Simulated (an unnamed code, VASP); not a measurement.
TaN in VASP and in the unnamed code

Contents of INCAR:

```
SYSTEM = TaN
ALGO = Normal
EDIFF = 1E-7
ENCUT = 520
GGA = PE
ISIF = 2
ISMEAR = 0
LASPH = .TRUE.
LCHARG = .FALSE.
LREAL = .FALSE.
LWAVE = .FALSE.
NBANDS = 15
NELM = 80
PREC = Accurate
SIGMA = 0.15
```

KPOINTS

```
k-points
0
G
  18 18 18
  0 0 0
```

Contents of POSCAR:

```
TaN
1.0
    0.0000000000      2.1823877491      2.2595612725
    2.1823877491      0.0000000000      2.2595612725
    2.1823877491      2.1823877491      0.0000000000
Ta N
1 1
Direct
    0.4952498232      0.5047501768      0.5047501768
    0.0613646338     -0.0613646338     -0.0613646338
```

Input for the unnamed code:

```yaml
crystal:
  lattice:
    - [0.0, 2.1823877491, 2.2595612725]
    - [2.1823877491, 0.0, 2.2595612725]
    - [2.1823877491, 2.1823877491, 0.0]
  atoms:
    - { symbol: Ta, position: [0.4952498232, 0.5047501768, 0.5047501768] }
    - { symbol: "N", position: [0.0613646338, -0.0613646338, -0.0613646338] }
basis:
  ecutwfc: 520.0
kpoints:
  mp_grid: { grid: [18, 18, 18] }
hamiltonian:
  xc: pbe
  pseudopotentials: { kind: paw, paw: { folder: soft_1 } }
scf:
  occupations: { method: gaussian, width: 0.15 }
output:
  forces: true
  stress: true
  eigenvalues: true
```

Change from the starting cell: mode 4 frozen in at -0.271 Å, strain +e along z and -e/2 along x and y +0.0233.

Alike in both runs: task single point; functional PBE; k mesh 18 × 18 × 18; occupations gaussian, width 0.15 eV; no spin polarisation.

|  | VASP | unnamed code |
| --- | --- | --- |
| version | VASP 6.6.1 | unnamed code |
| potentials or method | VASP PAW PBE potentials, release 64 (Ta_pv, N) | scalar-relativistic, plane waves, PAW |
| plane-wave cutoff (eV) | 520 | 520 |
| valence electrons in the cell | 16 | 18 |

The unnamed code gave:

```
gap on the k mesh at the Fermi level (eV)                     : none
pressure (GPa)                                                : 16.8
traceless stress, the component that is largest in VASP (GPa) : 33.60
rms of the force components (eV/Å)                            : 2.274
```

Task: Estimate VASP's values.

Result: gap on the k mesh at the Fermi level (eV): none; pressure (GPa): 18.1; traceless stress, the component that is largest in VASP (GPa): 34.40; rms of the force components (eV/Å): 2.320.

Atom by atom the forces differ by 0.045 eV/Å (rms over components). A gap of «none» marks a metal or a gap that the smearing closes. With one functional, cell and mesh, what is left measures potentials, basis and numerics. VASP's potentials hold 16 valence electrons a cell and the unnamed code's 18, so a difference there can come from the potentials and not from the codes.

Spin-orbit coupling is off throughout.

Run times:

|  | VASP | unnamed code |
| --- | --- | --- |
| wall time | not given | 26 s |
| run on | 1 core | 1 thread |
| processor | Intel Xeon 8259CL | Intel Xeon Platinum 8259CL (Skylake/Cascade Lake) |
| launch command | `mpirun -np 1 vasp_std > vasp.out` | `dft run input.yaml --threads 1 --pin off --max-ram 2048MiB --backend cpu --events-out ev --progress --plain --runs-dir out` |

Each run was timed once on a shared host, so it is rough. A time includes anything else that the run computed. The unnamed code was a development build.
